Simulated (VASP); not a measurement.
Input of a VASP 6.6.1 run:

INCAR

```
ALGO = Normal
EDIFF = 1E-6
ENCUT = 550
GGA = PS
GGA_COMPAT = False
ISIF = 2
ISMEAR = -1
ISYM = -1
LASPH = True
LCHARG = True
LELF = True
LREAL = Auto
LVHAR = True
LWAVE = False
NBANDS = 212
NELM = 120
PREC = Accurate
SIGMA = 0.05
```

Contents of KPOINTS:

```
explicit points
1
Reciprocal
  0.25000000   0.25000000   0.25000000 1
```

Contents of POSCAR:

```
Mg32Si13Ge3
1.0
   12.6638752148      0.0000000000      0.0000000000
    0.0000000000     12.6638752148      0.0000000000
    0.0000000000      0.0000000000     12.6638752148
Mg Si Ge
64 26 6
Direct
    0.3758280000      0.1256270000      0.1249110000
    0.3755710000      0.1255180000      0.6246110000
    0.3754540000      0.6252220000      0.1250750000
    0.3755740000      0.6255690000      0.6246790000
    0.8753330000      0.1248510000      0.1250850000
    0.8755560000      0.1254880000      0.6248350000
    0.8756490000      0.6252720000      0.1246010000
    0.8756880000      0.6256990000      0.6246110000
    0.1254420000      0.3752330000      0.1252150000
    0.1250510000      0.3749490000      0.6248400000
    0.1248600000      0.8746320000      0.1246720000
    0.1251710000      0.8749210000      0.6245870000
    0.6249990000      0.3748720000      0.1246520000
    0.6250190000      0.3748480000      0.6247060000
    0.6256690000      0.8753050000      0.1249320000
    0.6252530000      0.8751040000      0.6246820000
    0.1251430000      0.1253710000      0.3751890000
    0.1250530000      0.1256070000      0.8753500000
    0.1255210000      0.6249220000      0.3748240000
    0.1250180000      0.6254980000      0.8752130000
    0.6255420000      0.1251140000      0.3749040000
    0.6249750000      0.1254410000      0.8753830000
    0.6251340000      0.6253960000      0.3749920000
    0.6251110000      0.6255840000      0.8750400000
    0.1251090000      0.1250220000      0.1245460000
    0.1246250000      0.1255680000      0.6246300000
    0.1254370000      0.6247800000      0.1248350000
    0.1250590000      0.6253720000      0.6244220000
    0.6253030000      0.1249970000      0.1251770000
    0.6249160000      0.1254060000      0.6245710000
    0.6250880000      0.6254010000      0.1244280000
    0.6249280000      0.6255400000      0.6243650000
    0.3752520000      0.3753440000      0.3750230000
    0.3755380000      0.3749260000      0.8753380000
    0.3756830000      0.8749610000      0.3752530000
    0.3756160000      0.8749160000      0.8752040000
    0.8758480000      0.3747080000      0.3750470000
    0.8754520000      0.3749380000      0.8752470000
    0.8752550000      0.8750670000      0.3747740000
    0.8755040000      0.8748260000      0.8750850000
    0.3752860000      0.3754620000      0.1249640000
    0.3753430000      0.3749360000      0.6245340000
    0.3755160000      0.8749160000      0.1245730000
    0.3756250000      0.8748650000      0.6245170000
    0.8755570000      0.3745640000      0.1244880000
    0.8755220000      0.3748940000      0.6244220000
    0.8751860000      0.8750790000      0.1247830000
    0.8754480000      0.8749880000      0.6244630000
    0.3755990000      0.1254520000      0.3749870000
    0.3754510000      0.1252580000      0.8750970000
    0.3753490000      0.6250130000      0.3746570000
    0.3753190000      0.6253010000      0.8749680000
    0.8752760000      0.1249760000      0.3747170000
    0.8754060000      0.1252840000      0.8751780000
    0.8755480000      0.6252280000      0.3749760000
    0.8755870000      0.6254770000      0.8749330000
    0.1253730000      0.3751280000      0.3747730000
    0.1250460000      0.3748910000      0.8753210000
    0.1248810000      0.8745980000      0.3749340000
    0.1249320000      0.8747970000      0.8749530000
    0.6251290000      0.3748750000      0.3751720000
    0.6247980000      0.3748360000      0.8751560000
    0.6253360000      0.8752150000      0.3748050000
    0.6250730000      0.8749990000      0.8751360000
    0.0001730000      0.0000310000      0.9998420000
    0.0001780000      0.0000980000      0.4998500000
    0.0002630000      0.5000810000      0.9999460000
    0.0003770000      0.5000660000      0.4997200000
    0.5004010000      0.0001500000      0.0000620000
    0.5004170000      0.0002160000      0.4997240000
    0.5003140000      0.5002210000      0.9999290000
    0.5002600000      0.5001380000      0.4999110000
    0.2503950000      0.2502230000      0.0001200000
    0.2501800000      0.2501140000      0.4998860000
    0.2503170000      0.7499870000      0.9999830000
    0.2503850000      0.7500320000      0.4997760000
    0.7502750000      0.2499300000      0.0000720000
    0.7504230000      0.2500230000      0.4999020000
    0.7504500000      0.7501210000      0.9998300000
    0.7502900000      0.7501740000      0.4996800000
    0.2503680000      0.5001340000      0.2499060000
    0.7504030000      0.0000740000      0.2499920000
    0.0004630000      0.2500390000      0.2498070000
    0.0001180000      0.2502490000      0.7500350000
    0.0002420000      0.7499770000      0.2497900000
    0.0003320000      0.7501420000      0.7496560000
    0.5003240000      0.2503810000      0.2500390000
    0.5002080000      0.2501090000      0.7498290000
    0.5004890000      0.7502300000      0.2497710000
    0.5003150000      0.7503360000      0.7499160000
    0.2503150000      0.9999700000      0.2498390000
    0.2501430000      0.0001730000      0.7498220000
    0.2501620000      0.5001540000      0.7499340000
    0.7502240000      0.0002000000      0.7498690000
    0.7503600000      0.5000060000      0.2497640000
    0.7502540000      0.5001650000      0.7498320000
```

Potentials or basis: VASP PAW PBE potentials, release 64 (Mg, Si, Ge_d).

Launch:

```bash
$ cat potpaw_PBE.64/Mg/POTCAR potpaw_PBE.64/Si/POTCAR potpaw_PBE.64/Ge_d/POTCAR > POTCAR
$ mpirun -np 1 vasp_std > vasp.out
```

Question: What does it give for the pressure?

Answer: 0.0 GPa.

Question: Estimate the largest force.

Answer: 0.015 eV/Å.

Forces in eV/Å, atoms in the order of the input:
```
Mg  -0.003  0.000 -0.002
Mg   0.000  0.000  0.002
Mg  -0.004 -0.001  0.000
Mg   0.003 -0.005  0.004
Mg   0.000  0.005  0.001
Mg   0.000 -0.002 -0.003
Mg   0.005  0.004  0.005
Mg   0.000 -0.008 -0.002
Mg   0.007  0.003 -0.004
Mg   0.002  0.008 -0.002
Mg   0.012  0.009 -0.001
Mg  -0.001  0.007 -0.002
Mg   0.008  0.006  0.005
Mg   0.004  0.008  0.002
Mg   0.000  0.005  0.006
Mg  -0.002  0.001  0.000
Mg   0.003 -0.001  0.002
Mg   0.002  0.000 -0.001
Mg   0.003  0.006 -0.001
Mg   0.005 -0.002  0.002
Mg   0.004  0.004  0.001
Mg   0.008  0.003 -0.002
Mg   0.003  0.003  0.004
Mg   0.000  0.000  0.006
Mg  -0.006  0.004 -0.001
Mg   0.005 -0.012 -0.004
Mg  -0.004 -0.001  0.001
Mg  -0.003 -0.011 -0.001
Mg   0.003 -0.005 -0.005
Mg   0.001 -0.008 -0.002
Mg  -0.003 -0.007  0.001
Mg  -0.002 -0.009  0.003
Mg   0.000  0.004  0.000
Mg   0.003  0.007 -0.003
Mg   0.002  0.003 -0.004
Mg   0.002  0.006  0.007
Mg  -0.004  0.010  0.003
Mg   0.004  0.005  0.003
Mg   0.003  0.012  0.004
Mg   0.007  0.013  0.001
Mg  -0.008 -0.009 -0.001
Mg  -0.002 -0.003  0.002
Mg  -0.002 -0.006 -0.003
Mg  -0.005  0.000 -0.003
Mg  -0.004  0.000  0.002
Mg  -0.004 -0.001  0.002
Mg  -0.005 -0.001  0.003
Mg  -0.004 -0.003 -0.003
Mg  -0.007 -0.006  0.001
Mg  -0.002  0.000  0.001
Mg  -0.007 -0.004 -0.001
Mg   0.003 -0.004  0.004
Mg  -0.005 -0.009  0.001
Mg  -0.004 -0.005 -0.003
Mg  -0.003 -0.005 -0.002
Mg  -0.002 -0.013  0.000
Mg   0.002 -0.003 -0.002
Mg  -0.006 -0.001 -0.007
Mg  -0.001  0.003  0.002
Mg  -0.002 -0.003  0.004
Mg  -0.005 -0.004 -0.004
Mg   0.004 -0.005 -0.005
Mg   0.001 -0.002 -0.008
Mg  -0.005 -0.004 -0.003
Si   0.003 -0.001  0.003
Si   0.006  0.000 -0.007
Si   0.007  0.001 -0.002
Si   0.005  0.005  0.001
Si  -0.001  0.003 -0.002
Si   0.001  0.000  0.002
Si  -0.005  0.004 -0.003
Si   0.002  0.004 -0.006
Si  -0.001 -0.003 -0.002
Si   0.004  0.008 -0.005
Si  -0.002  0.003 -0.002
Si  -0.003  0.002 -0.003
Si  -0.005  0.002 -0.002
Si  -0.006  0.004 -0.006
Si  -0.007  0.003  0.002
Si   0.000  0.002  0.003
Si   0.001  0.001  0.001
Si  -0.004  0.000 -0.006
Si  -0.004 -0.005  0.001
Si   0.007 -0.001  0.000
Si   0.003 -0.002  0.003
Si  -0.001  0.004  0.009
Si   0.002 -0.010 -0.002
Si  -0.001  0.003  0.007
Si  -0.005 -0.002  0.005
Si   0.000 -0.007 -0.004
Ge  -0.001  0.004  0.004
Ge   0.007  0.002  0.002
Ge   0.006  0.000 -0.002
Ge   0.002  0.000  0.005
Ge  -0.001  0.000  0.004
Ge  -0.001  0.003 -0.002
```

Caveat: the PAW data sets were made with another functional, which shifts forces and pressure a little.

Cost: the PBEsol single point behind this (96 atoms in its input) took 19 min on one MPI rank of Intel Xeon Platinum 8488C (Sapphire Rapids). The host was shared with other jobs, which can slow a run.
